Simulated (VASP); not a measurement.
Si4Cl, 5 atoms in the cell. The structure is orthorhombic, space group Cmmm (No. 65). The conventional cell has a = 8.114 Å, b = 13.539 Å, c = 2.733 Å, α = 90.00°, β = 90.00°, γ = 90.00°. Within 3.1 Å of Si (site symmetry m2m) lie 4 Si at 2.35 to 2.73 Å and 2 Cl at 2.58 Å. Within 3.1 Å of Si (site symmetry 2/m) lie 4 Si at 2.35 to 2.73 Å. Cl (site symmetry mmm) has 4 Si at 2.58 Å and 2 Cl at 2.73 Å within 3.4 Å. The cell was generated, and may not be a known phase.

```yaml
Program: VASP 6.6.1
Task: single point
Functional: PBE
Potentials_or_basis: VASP PAW PBE potentials, release 64 (Si, Cl)
Cutoff: 500 eV
k_mesh: 3 × 3 × 6
Occupations: gaussian, width 0.2 eV
Spin: no spin polarisation
Dipole_correction: no
Further_INCAR_settings: ALGO = Normal; EDIFF = 1e-06; NBANDS = 20
```

Potentials or basis: VASP PAW PBE potentials, release 64 (Si, Cl).

Command:

```bash
$ cat potpaw_PBE.64/Si/POTCAR potpaw_PBE.64/Cl/POTCAR > POTCAR
$ mpirun -np 1 vasp_std > vasp.out
```

Hardware: 1 thread of Intel Xeon 8481C (shared host).

**Question.** Estimate the wall time of this run.

**Answer.** Run time: 45 s on 1 thread of Intel Xeon 8481C, with other jobs on the host, peak memory 0.25 GiB. Counts: scf iterations 14, k points 16.
